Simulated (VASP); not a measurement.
Set up this calculation in VASP 6.6.1, as the native input.

* Task: relaxation of cell and atoms
* Functional: PBEsol
* Potentials or basis: VASP PAW PBE potentials, release 64 (Tl_d)
* Cutoff: 610 eV
* k mesh: 12 × 12 × 7
* Occupations: methfessel-paxton, width 0.05 eV
* Spin: no spin polarisation
* Tolerance level: screening
* Purpose: cell
* Passes: 3
* Further INCAR settings: ALGO = Normal; EDIFF = 1e-07

Crystal: Tl.

```
Tl
1.0
     3.47889    0.00000    0.00000
    -1.73944    3.01281    0.00000
     0.00000    0.00000    5.56159
Tl
2
Direct
  0.66667 0.33333 0.75000
  0.33333 0.66667 0.25000
```

The input as run:

POSCAR

```
Tl
1.0
    3.4788880842      0.0000000000      0.0000000000
   -1.7394440421      3.0128054579      0.0000000000
    0.0000000000      0.0000000000      5.5615904703
Tl
2
Direct
    0.6666666667      0.3333333333      0.7500000000
    0.3333333333      0.6666666667      0.2500000000
```

INCAR.step1

```
ALGO     = Normal         # electronic algorithm
EDIFF    = 1E-7           # SCF threshold, eV
EDIFFG   = -0.002         # ionic threshold
ENCUT    = 610            # plane-wave cutoff, eV
GGA      = PS             # functional
GGA_COMPAT= F            
IBRION   = 2              # ionic algorithm
ISIF     = 3              # what is computed and relaxed
ISMEAR   = 1              # smearing method
LASPH    = T              # aspherical terms in the spheres
LCHARG   = F              # write CHGCAR
LREAL    = F              # projectors in reciprocal space
LWAVE    = F              # write WAVECAR
NELM     = 120            # most SCF steps
NELMIN   = 4            
NSW      = 80             # ionic steps
POTIM    = 0.5            # step
PREC     = Accurate       # precision mode
SIGMA    = 0.05           # smearing width, eV
```

INCAR.step4

```
ALGO     = Normal         # electronic algorithm
EDIFF    = 1E-7           # SCF threshold, eV
ENCUT    = 610            # plane-wave cutoff, eV
GGA      = PS             # functional
GGA_COMPAT= F            
ISIF     = 2              # what is computed and relaxed
ISMEAR   = 1              # smearing method
LASPH    = T              # aspherical terms in the spheres
LCHARG   = F              # write CHGCAR
LREAL    = F              # projectors in reciprocal space
LWAVE    = F              # write WAVECAR
NELM     = 120            # most SCF steps
PREC     = Accurate       # precision mode
SIGMA    = 0.05           # smearing width, eV
```

KPOINTS

```
Automatic mesh
0
Gamma
  12 12 7
  0 0 0
```

Potentials or basis: VASP PAW PBE potentials, release 64 (Tl_d).

Run with:

```bash
$ cat potpaw_PBE.64/Tl_d/POTCAR > POTCAR
$ cp INCAR.step1 INCAR
$ cp POSCAR.step1 POSCAR
$ mpirun -np 1 vasp_std > vasp.out
$ cp CONTCAR POSCAR
$ mpirun -np 1 vasp_std > vasp.out
$ cp CONTCAR POSCAR
$ mpirun -np 1 vasp_std > vasp.out
$ cp CONTCAR POSCAR
$ cp INCAR.step4 INCAR
$ mpirun -np 1 vasp_std > vasp.out
```

It gave:

```yaml
Relaxed_volume: 28.71 Å³/atom
Relaxed_cell: a = 3.514 Å, b = 3.514 Å, c = 5.370 Å, α = 90.00°, β = 90.00°, γ = 120.00°
Space_group_after_relaxing_to_0.1_Å: P6_3/mmc (No. 194)
Energy_gained_by_relaxing: 5.0 meV/atom
Ionic_steps: 15
Pressure_after_relaxing: 0.0 GPa
Band_gap_on_the_k_mesh: zero (bands 13 and 14 overlap by 4.78 eV)
```

Caveat: the PAW data sets were made with another functional, which shifts forces and pressure a little; spin-orbit coupling is left out, which moves the levels of the heavy elements.

It took 4.9 min on 1 thread of Intel(R) Xeon(R) 6975P-C (Granite Rapids), with other jobs on the host, peak memory 0.24 GiB.
